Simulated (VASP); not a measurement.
Here is a VASP 6.6.1 calculation.

INCAR

```
SYSTEM = SiNi3
PREC = Accurate ; ENCUT = 600
EDIFF = 1E-7 ; ISMEAR = 0
SIGMA = 0.1 ; LREAL = .FALSE.
LASPH = .TRUE. ; NELM = 120
ALGO = Normal ; ISIF = 3
LWAVE = .FALSE. ; LCHARG = .FALSE.
GGA = PE ; IVDW = 12
IBRION = 2 ; NSW = 100
EDIFFG = -0.05 ; GGA_COMPAT = .FALSE.
NELMIN = 4
```

Contents of KPOINTS:

```
regular mesh
0
G
  6 6 6
  0 0 0
```

File POSCAR:

```
SiNi3
1.0
    3.5511000000      0.0000000000      0.0000000000
    0.0000000000      3.5511000000      0.0000000000
    0.0000000000      0.0000000000      3.5511000000
Si Ni
1 3
Direct
    0.0000000000      0.0000000000      0.0000000000
    0.0000000000      0.5000000000      0.5000000000
    0.5000000000      0.0000000000      0.5000000000
    0.5000000000      0.5000000000      0.0000000000
```

Potentials or basis: VASP PAW PBE potentials, release 64 (Si, Ni).

Run with:

```console
$ cat potpaw_PBE.64/Si/POTCAR potpaw_PBE.64/Ni/POTCAR > POTCAR
$ mpirun -np 1 vasp_std > vasp.out
```

(1) Predict the space group after relaxing (to 0.1 Å).

(2) Estimate the relaxed volume.

(3) What does it give for the relaxed cell?

Answers

(1) Pm-3m (No. 221).

(2) 10.41 Å³/atom.

(3) a = 3.466 Å, b = 3.466 Å, c = 3.466 Å, α = 90.00°, β = 90.00°, γ = 90.00°.

Cost: the PBE+D3(BJ) cell relaxation behind this (4 atoms in its input) took 46 s of wall time on one MPI rank of Intel Xeon (Emerald Rapids). The host was shared with other jobs, which can slow a run.
